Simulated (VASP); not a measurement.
The system is COH4, in a box.

```
CELL_PARAMETERS angstrom
12.62106 0.00000 0.00000
0.00000 13.12106 0.00000
0.00000 0.00000 13.62106
ATOMIC_POSITIONS crystal
C 0.52884 0.49804 0.49254
O 0.41583 0.50147 0.49170
H 0.55265 0.44882 0.43135
H 0.56460 0.57384 0.48128
H 0.56034 0.46506 0.56106
H 0.39310 0.54449 0.54558
```

Base run:

| Property | Result |
| --- | --- |
| Program | VASP 6.6.1 |
| Functional | revPBE |
| Dispersion | D3(BJ) |
| Potentials or basis | VASP PAW PBE potentials, release 64 (C, O, H) |
| Cutoff | 520 eV |
| k mesh | 1 × 1 × 1 |
| Occupations | gaussian, width 0.005 eV |
| Spin | no spin polarisation |

Its results: gap between the frontier levels 5.48 eV; largest force 0.296 eV/Å.

Question: The run is repeated on the same cell with these changes: functional from revPBE to PBE. What comes out?

Answer: Gap between the frontier levels 5.57 eV; largest force 0.137 eV/Å.

Caveats: the PAW data sets were made with another functional, which shifts forces and pressure a little (at least some runs).

Wall-clock times with 6 atoms in the input: revPBE+D3(BJ) single point, 4.5 min; PBE+D3(BJ) single point, 4.9 min. They ran on one MPI rank of Intel Xeon 8481C. Launch command: `mpirun -np 1 vasp_gam > vasp.out`. This isn't a like-for-like benchmark. The hosts were shared, so the times are rough.
